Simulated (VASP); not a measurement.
# In2S (P-3m1) in VASP: further runs

Runs on In2S. Level: PBE. Tasks: single point, relaxation of cell and atoms.

All numbers are computed with VASP 6.6.1; they aren't measurements. Logs are shortened: lines on timing, memory, paths and dates and some standing lists are left out, and cuts for length are marked.

### 1 The cell of the first run

Symmetry: P-3m1, No. 164, trigonal system. The conventional cell has a = 4.105 Å, b = 4.105 Å, c = 5.614 Å, α = 90.00°, β = 90.00°, γ = 120.00°. In (site symmetry 3m) has 3 S at 2.87 Å and 3 In at 3.36 Å within 3.8 Å. S (site symmetry -3m) has 6 In at 2.87 Å within 3.8 Å.

The cell was generated, and may not be a known phase.

### 2 Single point, PBE

File INCAR:

```
SYSTEM = In2S
PREC = Accurate
ENCUT = 500
EDIFF = 1E-6
ISMEAR = 0
SIGMA = 0.1
LREAL = .FALSE.
LASPH = .TRUE.
NELM = 120
ALGO = Normal
ISIF = 2
LWAVE = .FALSE.
LCHARG = .FALSE.
GGA = PE
NBANDS = 23
GGA_COMPAT = .FALSE.
```

File KPOINTS:

```
regular mesh
0
G
  6 6 4
  0 0 0
```

File POSCAR:

```
In2S
1.0
    4.1048664439      0.0000000000      0.0000000000
   -2.0524332219      3.5549186196      0.0000000000
    0.0000000000      0.0000000000      5.6136191120
In S
2 1
Direct
    0.3333333333      0.6666666667      0.2879265356
    0.6666666667      0.3333333333      0.7120734644
    0.0000000000      0.0000000000      0.0000000000
```

Potentials or basis: VASP PAW PBE potentials, release 64 (In_d, S).

Started as:

```bash
$ cat potpaw_PBE.64/In_d/POTCAR potpaw_PBE.64/S/POTCAR > POTCAR
$ mpirun -np 1 vasp_std > vasp.out
```

OUTCAR:

```text
SYSTEM = In2S
   PREC = Accurate
   ENCUT = 500
   EDIFF = 1E-6
   ISMEAR = 0
   LREAL = .FALSE.
   LASPH = .TRUE.
   NELM = 120
   ISIF = 2
   GGA = PE

 ion  position               nearest neighbor table
   1  0.333  0.667  0.288-   3 2.87   3 2.87   3 2.87   2 3.36   2 3.36   2 3.36   2 4.01   2 4.01
                             2 4.01
   2  0.667  0.333  0.712-   3 2.87   3 2.87   3 2.87   1 3.36   1 3.36   1 3.36   1 4.01   1 4.01
                             1 4.01
   3  0.000  0.000  0.000-   1 2.87   2 2.87   2 2.87   1 2.87   2 2.87   1 2.87

  LATTYP: Found a hexagonal cell.
 ALAT       =     4.1048664439
 C/A-ratio  =     1.3675521941

  Lattice vectors:

 A1 = (   4.1048664439,   0.0000000000,   0.0000000000)
 A2 = (  -2.0524332219,   3.5549186196,   0.0000000000)
 A3 = (   0.0000000000,   0.0000000000,   5.6136191120)

Analysis of symmetry for initial positions (statically):
=====================================================================
 Subroutine PRICEL returns:
 Original cell was already a primitive cell.

 Routine SETGRP: Setting up the symmetry group for a
 hexagonal supercell.

 Subroutine GETGRP returns: Found 12 space group operations
 (whereof 12 operations were pure point group operations)
 out of a pool of 24 trial point group operations.

The static configuration has the point symmetry D_3d.

Analysis of symmetry for dynamics (positions and initial velocities):
=====================================================================
 Subroutine PRICEL returns:
 Original cell was already a primitive cell.

 Routine SETGRP: Setting up the symmetry group for a
 hexagonal supercell.

 Subroutine GETGRP returns: Found 12 space group operations
 (whereof 12 operations were pure point group operations)
 out of a pool of 24 trial point group operations.

The dynamic configuration has the point symmetry D_3d.

 Subroutine INISYM returns: Found 12 space group operations
 (whereof 12 operations are pure point group operations),
 and found     1 'primitive' translations

----------------------------------------------------------------------------------------

                                     Primitive cell

  volume of cell :      81.9165

  direct lattice vectors                    reciprocal lattice vectors
     4.104866444  0.000000000  0.000000000     0.243613285  0.140650196  0.000000000
    -2.052433222  3.554918620  0.000000000     0.000000000  0.281300392  0.000000000
     0.000000000  0.000000000  5.613619112     0.000000000  0.000000000  0.178138199

[... 83 lines left out ...]
   NELM   =    120;   NELMIN=  2; NELMDL= -5     # of ELM steps
   EDIFF  = 0.1E-05   stopping-criterion for ELM
   LREAL  =      F    real-space projection
   EDIFFG = 0.1E-04   stopping-criterion for IOM
   NSW    =      0    number of steps for IOM
   IBRION =     -1    ionic relax: 0-MD 1-quasi-New 2-CG
   NFREE  =      0    steps in history (QN), initial steepest desc. (CG)
   ISIF   =      2    stress and relaxation
   ISYM   =      2    0-nonsym 1-usesym 2-fastsym
   POTIM  = 0.5000    time-step for ionic-motion
   TEBEG  =    0.0;   TEEND  =   0.0 temperature during run
   PSTRESS=    0.0 pullay stress
   NELECT =      32.0000    total number of electrons
   NUPDOWN=      -1.0000    fix difference up-down
   EMIN   =  10.00;   EMAX   =-10.00  energy-range for DOS
   EFERMI =   0.00;   METHOD = LEGACY
   ISMEAR =     0;   SIGMA  =   0.10  broadening in eV -4-tet -1-fermi 0-gaus
   EFERMI_NEDOS =   21; number of points for ismear=-14 and -15
   IALGO  =     38    algorithm
   IMIX   =      4    mixing-type and parameters
     AMIX     =   0.40;   BMIX     =  1.00
     AMIX_MAG =   1.60;   BMIX_MAG =  1.00
  volume/ion in A,a.u.               =      27.31       184.27
  Fermi-wavevector in a.u.,A,eV,Ry     =   1.196743  2.261517 19.486184  1.432194
  Thomas-Fermi vector in A             =   2.332676
   LORBIT       =      0    0 simple, 1 ext, 2 COOP (PROOUT), +10 PAW based schemes
   GGA     = PE    functional components
   LHFCALC =     F    Hartree Fock is set to
   AEXX    =    0.0000 exact exchange contribution
   IVDW    =     0    specifies the selected vdW correction
   LEPSILON=     F    determine dielectric tensor
   LRPA    =     F    only Hartree local field effects (RPA)
 non-spin polarized calculation
 Gauss-broadening in eV      SIGMA  =   0.10
  energy-cutoff  :      500.00
  volume of cell :       81.92
 maximum number of plane-waves:      2120
 NGX is ok and might be reduce to    30

 number of electron      32.0000021 magnetization

 Free energy of the ion-electron system (eV)
  ---------------------------------------------------
  ext. energy  EPLUGINS =         0.00000000
  ---------------------------------------------------
  free energy    TOTEN  =       -10.10814987 eV

  energy without entropy =      -10.09772182  energy(sigma->0) =      -10.10293584

 E-fermi :   6.0110     XC(G=0):  -9.4000

 val. band max:        5.9540578217   @ k =   0.3333   0.3333   0.0000
 cond. band min:       6.0208703813   @ k =   0.5000   0.0000   0.5000
 fundamental gap:      0.0668125596
 Fermi energy:         6.0109649715

 k-point     1 :       0.0000    0.0000    0.0000
  band No.  band energies     occupation
      1      -8.8679      2.00000
      2      -8.8679      2.00000
      3      -8.8215      2.00000
      4      -8.8109      2.00000
      5      -8.8109      2.00000
      6      -8.7406      2.00000
[... 613 lines left out ...]
     22      11.2562      0.00000
     23      14.3916      0.00000

------------------------ aborting loop because EDIFF is reached ----------------------------------------

  FORCE on cell =-STRESS in cart. coord.  units (eV):
  Direction    XX          YY          ZZ          XY          YZ          ZX
  --------------------------------------------------------------------------------------
  -------------------------------------------------------------------------------------
  Total        0.0852156      0.0852156     -0.1481703      0.0000000      0.0000000     -0.0000000
  in kB        1.6667025      1.6667025     -2.8980119      0.0000000      0.0000000     -0.0000000
  external PRESSURE =       0.1451310 kB  Pullay stress =       0.0000000 kB

 VOLUME and BASIS-vectors are now :
 -----------------------------------------------------------------------------
  energy-cutoff  :      500.00
  volume of cell :       81.92
      direct lattice vectors                 reciprocal lattice vectors
     4.104866444  0.000000000  0.000000000     0.243613285  0.140650196  0.000000000
    -2.052433222  3.554918620  0.000000000     0.000000000  0.281300392  0.000000000
     0.000000000  0.000000000  5.613619112     0.000000000  0.000000000  0.178138199

 POSITION                                       TOTAL-FORCE (eV/Angst)
 -----------------------------------------------------------------------------------
     -0.00000      2.36995      1.61631         0.000000      0.000000      0.164128
      2.05243      1.18497      3.99731        -0.000000     -0.000000     -0.164128
      0.00000      0.00000      0.00000         0.000000      0.000000      0.000000
 -----------------------------------------------------------------------------------
    total drift:                                0.000000     -0.000000      0.000000

  FREE ENERGIE OF THE ION-ELECTRON SYSTEM (eV)
  ---------------------------------------------------
  free  energy   TOTEN  =       -10.1081498681 eV

  energy  without entropy=      -10.0977218167  energy(sigma->0) =      -10.10293584
```

stdout:

```text
POSCAR found type information on POSCAR InS
 POSCAR found :  2 types and       3 ions
 scaLAPACK will be used
 LDA part: xc-table for (Slater+PW92), standard interpolation
 POSCAR, INCAR and KPOINTS ok, starting setup
 FFT: planning ... GRIDC
 FFT: planning ... GRID_SOFT
 FFT: planning ... GRID
 WAVECAR not read
 entering main loop
```

Run time: 39 s. Hardware: 1 thread of Intel Xeon (Emerald Rapids), shared host; peak memory 0.2 GiB.

What came out:

```
Free energy            : -10.1081 eV
Pressure               : 0.0 GPa
Largest force          : 0.164 eV/Å
Band gap on the k mesh : zero (bands 16 and 17 overlap by 1.02 eV)
```

Forces on the atoms (eV/Å):
```
In   0.000  0.000  0.164
In   0.000  0.000 -0.164
S    0.000  0.000  0.000
```

Caveat: spin-orbit coupling is left out, which moves the levels of the heavy elements.

### 3 Relaxation of cell and atoms, PBE

This run uses another cell than the first one, of 22.82 Å³/atom.

File INCAR:

```
SYSTEM = In2S
PREC = Accurate
ENCUT = 500
EDIFF = 1E-7
ISMEAR = 0
SIGMA = 0.15
LREAL = .False.
LASPH = .True.
NELM = 120
ALGO = Normal
ISIF = 3
LWAVE = .False.
LCHARG = .False.
GGA = PE
IBRION = 2
NSW = 36
EDIFFG = -0.08
GGA_COMPAT = .False.
NELMIN = 4
```

File KPOINTS:

```
Automatic mesh
0
Gamma
  5 5 2
  0 0 0
```

File POSCAR:

```
In2S
1.0
    3.4938590800      0.0000000000      0.0000000000
   -1.7469295400      3.0257707200      0.0000000000
    0.0000000000      0.0000000000      6.4748925300
In S
2 1
Direct
    0.6666666700      0.3333333300      0.7587290400
    0.3333333300      0.6666666700      0.2412709600
    0.0000000000      0.0000000000      0.0000000000
```

Potentials or basis: VASP PAW PBE potentials, release 64 (In_d, S).

Started as:

```bash
$ cat potpaw_PBE.64/In_d/POTCAR potpaw_PBE.64/S/POTCAR > POTCAR
$ mpirun -np 1 vasp_std > vasp.out
```

Run time: 2.9 min. Hardware: 1 thread of Intel Xeon 8481C, shared host; peak memory 0.19 GiB.

The run converged. Its results:

- Free energy: -10.0916 eV
- Relaxed volume: 28.10 Å³/atom
- Relaxed cell: a = 4.152 Å, b = 4.152 Å, c = 5.648 Å, α = 90.00°, β = 90.00°, γ = 120.00°
- Space group after relaxing (to 0.1 Å): P-3m1 (No. 164)
- Energy gained by relaxing: 408.9 meV/atom
- Ionic steps: 12
- Pressure after relaxing: -0.3 GPa
- Largest force after relaxing: 0.033 eV/Å
- Band gap on the k mesh: zero (bands 16 and 17 overlap by 0.56 eV)

Forces in eV/Å, atoms in the order of the input:
```
In   0.000  0.000 -0.033
In   0.000  0.000  0.033
S    0.000  0.000  0.000
```

Stress tensor (GPa, compression positive):
```
-0.37  0.00  0.00
 0.00 -0.37  0.00
 0.00  0.00 -0.26
```

Step by step:
```csv
step,energy change (eV),largest force (eV/Å),pressure (GPa),volume (Å³)
1,0.0000,3.2462,17.75,68.45
2,-0.9260,0.8448,-3.20,96.65
3,-1.0964,0.0339,0.05,86.26
4,-1.1167,0.1161,0.02,86.56
5,-1.1512,0.3104,0.11,87.28
6,-1.1625,0.4234,0.64,87.88
7,-1.1807,0.1844,-0.62,90.26
8,-1.1808,0.1706,-0.69,90.42
9,-1.1939,0.1375,-0.69,89.16
10,-1.2231,0.0312,-0.60,85.42
11,-1.1601,0.4856,1.38,78.01
12,-1.2267,0.0327,-0.33,84.31
```

Final structure:
```
In S
1.0
     4.15182    0.00000    0.00000
    -2.07591    3.59558    0.00000
     0.00000    0.00000    5.64781
In S
2 1
Direct
  0.66667 0.33333 0.71459
  0.33333 0.66667 0.28541
  0.00000 0.00000 0.00000
```

Levels at points of the mesh, in eV from the Fermi level:
```csv
k point,band 13,band 14,band 15,band 16,band 17,band 18,band 19,band 20
"(0.00, 0.00, 0.00)",-5.29,-2.32,-2.32,0.61,1.54,2.98,2.98,6.56
"(0.00, 0.00, 0.50)",-2.53,-2.32,-2.32,-1.61,3.88,3.88,3.91,4.41
```

Caveat: the k points lie up to 0.56 Å⁻¹ apart in the final cell, too coarse for converged energies and pressures of a metal; the volume moved by over 15 % at a fixed basis, so the end points are rough; spin-orbit coupling is left out, which moves the levels of the heavy elements; the relaxation stopped at a loose force limit of 0.08 eV/Å, so its end isn't a converged minimum.

The gap in the log of VASP goes by the Fermi energy; the results here count the filled bands.